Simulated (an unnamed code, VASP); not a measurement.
# Zn in VASP and in the unnamed code

```
CELL_PARAMETERS angstrom
-1.52618 1.52618 1.52618
1.52618 -1.52618 1.52618
1.52618 1.52618 -1.52618
ATOMIC_POSITIONS crystal
Zn 0.00000 0.00000 0.00000
```

Alike in both runs: task single point; functional LDA; k mesh 16 × 16 × 16; occupations fermi-dirac, width 0.1 eV; no spin polarisation.

|  | VASP | unnamed code |
| --- | --- | --- |
| version | VASP 6.6.1 | unnamed code |
| potentials or method | VASP PAW LDA potentials, release 64 (Zn), cutoff 520 eV | plane waves (420 eV) with PAW, scalar-relativistic |
| valence electrons in the cell | 12 | 12 |

|  | VASP | unnamed code | unnamed code less VASP |
| --- | --- | --- | --- |
| pressure (GPa) | -2.5 | -3.1 | -0.60 |

LDA's correlation is that of Perdew and Zunger in VASP and of Perdew and Wang (1992) in the unnamed code.
